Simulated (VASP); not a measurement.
# CdGa (Fd-3m) in VASP: notebook

CdGa is run at these levels: PBE; tasks: relaxation of cell and atoms, single point.

Everything below comes from runs of VASP 6.6.1. Logs are shortened: lines on timing, memory, paths and dates and some standing lists are left out, and cuts for length are marked.

## Step 1: The cell of the first run

Symmetry: Fd-3m, No. 227, cubic system. Conventional cell: a = 7.089 Å, b = 7.089 Å, c = 7.089 Å, α = 90.00°, β = 90.00°, γ = 90.00°. Cd (site symmetry -43m) has 4 Cd at 3.07 Å and 10 Ga at 3.07 to 3.54 Å within 4.0 Å. Within 4.0 Å of Ga (site symmetry -43m) lie 10 Cd at 3.07 to 3.54 Å and 4 Ga at 3.07 Å.

## Step 2: Relaxation of cell and atoms, PBE

INCAR reads:

```
PREC = Accurate ; ENCUT = 600
EDIFF = 1E-6 ; ISMEAR = 0
SIGMA = 0.1 ; LREAL = False
LASPH = True ; NELM = 80
ALGO = Fast ; ISIF = 3
LWAVE = False ; LCHARG = False
GGA = PE ; IBRION = 2
NSW = 100 ; EDIFFG = -0.01
```

KPOINTS reads:

```
regular mesh
0
Gamma
  12 12 12
```

POSCAR reads:

```
CdGa
1.0
    0.0000000000      3.5447053204      3.5447053204
    3.5447053204      0.0000000000      3.5447053204
    3.5447053204      3.5447053204      0.0000000000
Cd Ga
2 2
Direct
    0.5000000000      0.5000000000      0.5000000000
    0.7500000000      0.7500000000      0.7500000000
    0.0000000000      0.0000000000      0.0000000000
    0.2500000000      0.2500000000      0.2500000000
```

Potentials or basis: VASP PAW PBE potentials, release 64 (Cd, Ga_d).

The run is started by

```sh
cat potpaw_PBE.64/Cd/POTCAR potpaw_PBE.64/Ga_d/POTCAR > POTCAR
mpirun -np 1 vasp_std > vasp.out
```

OUTCAR:

```text
PREC = Accurate
   ENCUT = 600
   EDIFF = 1E-6
   ISMEAR = 0
   LREAL = False
   LASPH = True
   NELM = 80
   ISIF = 3
   GGA = PE
   IBRION = 2
   NSW = 100
   EDIFFG = -0.01

 ion  position               nearest neighbor table
   1  0.500  0.500  0.500-   4 3.07   4 3.07   4 3.07   2 3.07   4 3.07   2 3.07   2 3.07   2 3.07

   2  0.750  0.750  0.750-   1 3.07   1 3.07   1 3.07   1 3.07   3 3.07   3 3.07   3 3.07   3 3.07

   3  0.000  0.000  0.000-   2 3.07   2 3.07   2 3.07   2 3.07
   4  0.250  0.250  0.250-   1 3.07   1 3.07   1 3.07   1 3.07

  LATTYP: Found a face centered cubic cell.
 ALAT       =     7.0894106408

  Lattice vectors:

 A1 = (   0.0000000000,   3.5447053204,   3.5447053204)
 A2 = (   3.5447053204,   0.0000000000,   3.5447053204)
 A3 = (   3.5447053204,   3.5447053204,   0.0000000000)

Analysis of symmetry for initial positions (statically):
=====================================================================
 Subroutine PRICEL returns:
 Original cell was already a primitive cell.

 Routine SETGRP: Setting up the symmetry group for a
 face centered cubic supercell.

 Subroutine GETGRP returns: Found 48 space group operations
 (whereof 24 operations were pure point group operations)
 out of a pool of 48 trial point group operations.

The static configuration has the point symmetry T_d .
 The point group associated with its full space group is O_h .

Analysis of symmetry for dynamics (positions and initial velocities):
=====================================================================
 Subroutine PRICEL returns:
 Original cell was already a primitive cell.

 Routine SETGRP: Setting up the symmetry group for a
 face centered cubic supercell.

 Subroutine GETGRP returns: Found 48 space group operations
 (whereof 24 operations were pure point group operations)
 out of a pool of 48 trial point group operations.

The dynamic configuration has the point symmetry T_d .
 The point group associated with its full space group is O_h .

 Subroutine INISYM returns: Found 48 space group operations
 (whereof 24 operations are pure point group operations),
 and found     1 'primitive' translations

----------------------------------------------------------------------------------------

                                     Primitive cell

  volume of cell :      89.0780

  direct lattice vectors                    reciprocal lattice vectors
     0.000000000  3.544705320  3.544705320    -0.141055449  0.141055449  0.141055449
     3.544705320  0.000000000  3.544705320     0.141055449 -0.141055449  0.141055449
     3.544705320  3.544705320  0.000000000     0.141055449  0.141055449 -0.141055449

  length of vectors
     5.012970339  5.012970339  5.012970339     0.244315204  0.244315204  0.244315204

  position of ions in fractional coordinates (direct lattice)
     0.500000000  0.500000000  0.500000000
     0.750000000  0.750000000  0.750000000
     0.000000000  0.000000000  0.000000000
     0.250000000  0.250000000  0.250000000

  ion indices of the primitive-cell ions
   primitive index   ion index
                 1           1
                 2           2
                 3           3
                 4           4

----------------------------------------------------------------------------------------

 KPOINTS: regular mesh

Automatic generation of k-mesh.
 Grid dimensions read from file:
 generate k-points for:   12   12   12

 Generating k-lattice:

  Cartesian coordinates                     Fractional coordinates (reciprocal lattice)
    -0.011754621  0.011754621  0.011754621     0.083333333  0.000000000  0.000000000
     0.011754621 -0.011754621  0.011754621     0.000000000  0.083333333  0.000000000
     0.011754621  0.011754621 -0.011754621     0.000000000  0.000000000  0.083333333

  Length of vectors
     0.020359600  0.020359600  0.020359600

  Shift w.r.t. Gamma in fractional coordinates (k-lattice)
     0.000000000  0.000000000  0.000000000

 Subroutine IBZKPT returns following result:
 ===========================================

 Found     72 irreducible k-points:

 Following reciprocal coordinates:
            Coordinates               Weight
  0.000000  0.000000  0.000000      1.000000
  0.083333  0.000000  0.000000      8.000000
  0.166667  0.000000  0.000000      8.000000
  0.250000  0.000000  0.000000      8.000000
  0.333333  0.000000  0.000000      8.000000
  0.416667  0.000000  0.000000      8.000000
[... 16 lines left out ...]
  0.500000  0.166667  0.000000     24.000000
 -0.416667  0.166667  0.000000     24.000000
 [... further k-points ...]
   k-points           NKPTS =     72   k-points in BZ     NKDIM =     72   number of bands    NBANDS=     30
   number of dos      NEDOS =    301   number of ions     NIONS =      4
   total plane-waves  NPLWV =  64000
   dimension x,y,z NGX =    40 NGY =   40 NGZ =   40
   dimension x,y,z NGXF=    80 NGYF=   80 NGZF=   80
   ions per type =               2   2
   NGX,Y,Z   is equivalent  to a cutoff of  13.27, 13.27, 13.27 a.u.
   NGXF,Y,Z  is equivalent  to a cutoff of  26.53, 26.53, 26.53 a.u.
 SYSTEM =  unknown system
   PREC   = accura    normal or accurate (medium, high low for compatibility)
   ISTART =      0    job   : 0-new  1-cont  2-samecut
   ICHARG =      2    charge: 1-file 2-atom 10-const
   ISPIN  =      1    spin polarized calculation?
   LNONCOLLINEAR =      F non collinear calculations
   LSORBIT =      F    spin-orbit coupling
   LASPH  =      T    aspherical Exc in radial PAW
   ENCUT  =  600.0 eV  44.10 Ry    6.64 a.u.  10.01 10.01 10.01*2*pi/ulx,y,z
   NELM   =     80;   NELMIN=  2; NELMDL= -5     # of ELM steps
   EDIFF  = 0.1E-05   stopping-criterion for ELM
   LREAL  =      F    real-space projection
   EDIFFG = -.1E-01   stopping-criterion for IOM
   NSW    =    100    number of steps for IOM
   IBRION =      2    ionic relax: 0-MD 1-quasi-New 2-CG
   NFREE  =      1    steps in history (QN), initial steepest desc. (CG)
   ISIF   =      3    stress and relaxation
   ISYM   =      2    0-nonsym 1-usesym 2-fastsym
   POTIM  = 0.5000    time-step for ionic-motion
   TEBEG  =    0.0;   TEEND  =   0.0 temperature during run
   PSTRESS=    0.0 pullay stress
   NELECT =      50.0000    total number of electrons
   NUPDOWN=      -1.0000    fix difference up-down
   EMIN   =  10.00;   EMAX   =-10.00  energy-range for DOS
   EFERMI =   0.00;   METHOD = LEGACY
   ISMEAR =     0;   SIGMA  =   0.10  broadening in eV -4-tet -1-fermi 0-gaus
   EFERMI_NEDOS =   21; number of points for ismear=-14 and -15
   IALGO  =     68    algorithm
   IMIX   =      4    mixing-type and parameters
     AMIX     =   0.40;   BMIX     =  1.00
     AMIX_MAG =   1.60;   BMIX_MAG =  1.00
  volume/ion in A,a.u.               =      22.27       150.28
  Fermi-wavevector in a.u.,A,eV,Ry     =   1.350438  2.551958 24.812716  1.823683
  Thomas-Fermi vector in A             =   2.477943
   LORBIT       =      0    0 simple, 1 ext, 2 COOP (PROOUT), +10 PAW based schemes
   GGA     = PE    functional components
   LHFCALC =     F    Hartree Fock is set to
   AEXX    =    0.0000 exact exchange contribution
   IVDW    =     0    specifies the selected vdW correction
   LEPSILON=     F    determine dielectric tensor
   LRPA    =     F    only Hartree local field effects (RPA)
 conjugate gradient relaxation of ions
 non-spin polarized calculation
 RMM-DIIS sequential band-by-band and
 Gauss-broadening in eV      SIGMA  =   0.10
  energy-cutoff  :      600.00
  volume of cell :       89.08
 maximum number of plane-waves:      2996
   NGX = 21   NGY = 21   NGZ = 21

--------------------------------------- Ionic step        1  -------------------------------------------

 number of electron      50.0000017 magnetization

 Free energy of the ion-electron system (eV)
  ---------------------------------------------------
  ext. energy  EPLUGINS =         0.00000000
  ---------------------------------------------------
  free energy    TOTEN  =        -6.97242254 eV

  energy without entropy =       -6.96300247  energy(sigma->0) =       -6.96771250

------------------------ aborting loop because EDIFF is reached ----------------------------------------

  FORCE on cell =-STRESS in cart. coord.  units (eV):
  Direction    XX          YY          ZZ          XY          YZ          ZX
  --------------------------------------------------------------------------------------
  -------------------------------------------------------------------------------------
  Total       -0.6430192     -0.6430192     -0.6430192     -0.0000000      0.0000000     -0.0000000
  in kB      -11.5654920    -11.5654920    -11.5654920     -0.0000000      0.0000000     -0.0000000
  external PRESSURE =     -11.5654920 kB  Pullay stress =       0.0000000 kB
[... 61 lines left out ...]
  energy  without entropy=       -6.9722383615  energy(sigma->0) =       -6.97673504

--------------------------------------- Ionic step        3  -------------------------------------------

 number of electron      50.0000025 magnetization

 Free energy of the ion-electron system (eV)
  ---------------------------------------------------
  ext. energy  EPLUGINS =         0.00000000
  ---------------------------------------------------
  free energy    TOTEN  =        -6.98145331 eV

  energy without entropy =       -6.97252207  energy(sigma->0) =       -6.97698769

 E-fermi :   3.5934     XC(G=0): -10.6834

 val. band max:        3.5728758551   @ k =   0.1667   0.0833   0.0000
 cond. band min:       3.6370793875   @ k =  -0.0833   0.0833   0.0000
 fundamental gap:      0.0642035324
 Fermi energy:         3.5933819244

 k-point     1 :       0.0000    0.0000    0.0000
  band No.  band energies     occupation
      1     -11.2996      2.00000
      2     -11.2996      2.00000
      3     -11.2996      2.00000
      4     -11.2907      2.00000
      5     -11.2907      2.00000
      6     -11.2050      2.00000
[... 781 lines left out ...]
     29       7.3962      0.00000
     30       7.5552      0.00000

 [... further k-points ...]

------------------------ aborting loop because EDIFF is reached ----------------------------------------

  FORCE on cell =-STRESS in cart. coord.  units (eV):
  Direction    XX          YY          ZZ          XY          YZ          ZX
  --------------------------------------------------------------------------------------
  -------------------------------------------------------------------------------------
  Total        0.0162129      0.0162129      0.0162129     -0.0000000      0.0000000      0.0000000
  in kB        0.2995800      0.2995800      0.2995800     -0.0000000      0.0000000      0.0000000
  external PRESSURE =       0.2995800 kB  Pullay stress =       0.0000000 kB
[... 19 lines left out ...]
  FREE ENERGIE OF THE ION-ELECTRON SYSTEM (eV)
  ---------------------------------------------------
  free  energy   TOTEN  =        -6.9814533091 eV

  energy  without entropy=       -6.9725220660  energy(sigma->0) =       -6.97698769

 reached required accuracy - stopping structural energy minimisation
```

It took 5.5 min on 1 thread of Intel Xeon 6975P-C (Granite Rapids), shared host; peak memory 0.39 GiB.

Results:

```yaml
Free_energy: -6.9815 eV
Relaxed_volume: 21.68 Å³/atom
Relaxed_cell: a = 4.968 Å, b = 4.968 Å, c = 4.968 Å, α = 60.00°, β = 60.00°, γ = 60.00°
Space_group_after_relaxing_to_0.1_Å: Fd-3m (No. 227)
Energy_gained_by_relaxing: 2.3 meV/atom
Ionic_steps: 3
Pressure_after_relaxing: 0.0 GPa
Band_gap_on_the_k_mesh: zero (bands 25 and 26 overlap by 3.59 eV)
```

The path:
```tsv
step	energy change (eV)	largest force (eV/Å)	pressure (GPa)	volume (Å³)
1	0.0000	0.0000	-1.16	89.08
2	-0.0088	0.0000	-0.17	87.02
3	-0.0090	0.0000	0.03	86.71
```

Final structure:
```cif
data_structure
_symmetry_space_group_name_H-M 'P 1'
_symmetry_Int_Tables_number 1
_cell_length_a 4.9681
_cell_length_b 4.9681
_cell_length_c 4.9681
_cell_angle_alpha 60.000
_cell_angle_beta 60.000
_cell_angle_gamma 60.000
_cell_volume 86.71
loop_
_atom_site_label
_atom_site_type_symbol
_atom_site_fract_x
_atom_site_fract_y
_atom_site_fract_z
_atom_site_occupancy
Cd1 Cd 0.50000 0.50000 0.50000 1
Cd2 Cd 0.75000 0.75000 0.75000 1
Ga1 Ga 0.00000 0.00000 0.00000 1
Ga2 Ga 0.25000 0.25000 0.25000 1
```

## Step 3: Single point, PBE

This run uses another cell than the first one, of 21.61 Å³/atom.

INCAR reads:

```
SYSTEM = CdGa
PREC = Accurate
ENCUT = 520
EDIFF = 1E-6
ISMEAR = 0
SIGMA = 0.1
LREAL = .FALSE.
LASPH = .TRUE.
NELM = 80
ALGO = Fast
ISIF = 2
LWAVE = .FALSE.
LCHARG = .FALSE.
GGA = PE
NBANDS = 33
```

KPOINTS reads:

```
Automatic mesh
0
G
  12 12 12
  0 0 0
```

POSCAR reads:

```
CdGa
1.0
    0.0000000000      3.5093791282      3.5093791282
    3.5093791282      0.0000000000      3.5093791282
    3.5093791282      3.5093791282      0.0000000000
Cd Ga
2 2
Direct
    0.5000000000      0.5000000000      0.5000000000
    0.7500000000      0.7500000000      0.7500000000
    0.0000000000      0.0000000000      0.0000000000
    0.2500000000      0.2500000000      0.2500000000
```

Potentials or basis: VASP PAW PBE potentials, release 64 (Cd, Ga_d).

The run is started by

```sh
cat potpaw_PBE.64/Cd/POTCAR potpaw_PBE.64/Ga_d/POTCAR > POTCAR
mpirun -np 1 vasp_std > vasp.out
```

Run time: 92 s. Hardware: 1 thread of Intel Xeon 6975P-C (Granite Rapids), shared host; peak memory 0.35 GiB.

It converged, with:

```
Free energy            : -6.9811 eV
Pressure               : 0.2 GPa
Band gap on the k mesh : zero (bands 25 and 26 overlap by 3.59 eV)
```

Levels at points of the mesh, in eV from the Fermi level:
```csv
k point,band 21,band 22,band 23,band 24,band 25,band 26,band 27,band 28,band 29,band 30
"(0.00, 0.00, 0.00)",-8.38,-1.92,-0.70,0.72,0.72,0.72,1.17,1.17,1.17,3.09
"(0.50, 0.00, 0.00)",-7.49,-6.32,-2.31,-0.16,-0.16,0.44,0.45,0.45,4.87,5.00
"(0.50, 0.50, 0.00)",-6.26,-6.26,-2.70,-2.70,-2.51,-2.51,5.78,5.78,6.06,6.06
```

The gap in the log of VASP goes by the Fermi energy; the results here count the filled bands.